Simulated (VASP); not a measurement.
Input of a VASP 6.6.1 run:

Contents of INCAR:

```
SYSTEM = CrBrO
PREC = Accurate ; ENCUT = 600
EDIFF = 1E-6 ; ISMEAR = -1
SIGMA = 0.1 ; LREAL = .False.
LASPH = .True. ; NELM = 60
ALGO = Normal ; ISIF = 3
LWAVE = .False. ; LCHARG = .False.
GGA = CA ; IBRION = 2
NSW = 60 ; EDIFFG = -0.01
```

KPOINTS

```
Automatic mesh
0
Gamma
  5 6 2
  0 0 0
```

File POSCAR:

```
CrBrO
1.0
    3.8368800000      0.0000000000      0.0000000000
    0.0000000000      3.2101470000      0.0000000000
    0.0000000000      0.0000000000      8.3034740000
Cr O Br
2 2 2
Direct
    0.2500000000      0.2500000000      0.1020000000
    0.7500000000      0.7500000000      0.8980000000
    0.2500000000      0.7500000000      0.9650000000
    0.7500000000      0.2500000000      0.0350000000
    0.2500000000      0.7500000000      0.3200000000
    0.7500000000      0.2500000000      0.6800000000
```

Potentials or basis: VASP PAW LDA potentials, release 64 (Cr_pv, O, Br).

The run is started by

```sh
$ cat potpaw_LDA.64/Cr_pv/POTCAR potpaw_LDA.64/O/POTCAR potpaw_LDA.64/Br/POTCAR > POTCAR
$ mpirun -np 1 vasp_std > vasp.out
```

**Question.** Estimate the space group after relaxing (to 0.1 Å).

**Answer.** Pmmn (No. 59).

**Question.** What does it give for the relaxed cell?

**Answer.** a = 3.744 Å, b = 3.193 Å, c = 7.563 Å, α = 90.00°, β = 90.00°, γ = 90.00°.

**Question.** What does it give for the relaxed volume?

**Answer.** 15.07 Å³/atom.

Step by step:
```csv
step,energy change (eV),largest force (eV/Å),pressure (GPa),volume (Å³)
1,0.0000,1.1195,-5.99,102.27
2,-0.1709,0.7299,6.27,93.07
3,-0.2265,0.6533,1.60,95.89
4,-0.2882,0.4743,-0.04,96.59
5,-0.2954,0.4425,-0.76,96.95
6,-0.3540,0.5603,-1.21,96.81
7,-0.4856,0.5891,-2.65,96.29
8,-0.4904,0.6226,-3.27,96.00
9,-0.4934,0.6127,-3.00,96.12
10,-0.5368,0.4912,-1.69,94.59
11,-0.5542,0.5750,0.03,92.68
12,-0.5865,0.3727,-0.06,92.51
13,-0.6121,0.1271,-0.14,92.18
14,-0.6307,0.0698,-0.29,91.98
15,-0.6444,0.0533,-0.41,91.59
16,-0.6452,0.0562,0.22,91.14
17,-0.6452,0.0558,0.12,91.20
18,-0.6456,0.0375,0.00,91.22
19,-0.6457,0.0450,-0.10,91.23
20,-0.6460,0.0288,-0.06,91.13
21,-0.6462,0.0125,-0.06,91.03
22,-0.6464,0.0202,-0.09,90.84
23,-0.6465,0.0171,0.12,90.62
24,-0.6465,0.0173,0.11,90.63
25,-0.6466,0.0078,0.06,90.59
26,-0.6467,0.0186,-0.06,90.47
27,-0.6467,0.0116,-0.05,90.50
28,-0.6468,0.0087,-0.01,90.41
```

Caveat: the k points lie up to 0.42 Å⁻¹ apart in the final cell; the run has no spin polarisation. Zero-point motion and thermal expansion aren't in these numbers.

Timing: the LDA cell relaxation behind this (6 atoms in its input) took 23 min of wall time on one MPI rank of AMD EPYC 7R13 (Zen 3). The host was shared, so the time is rough.
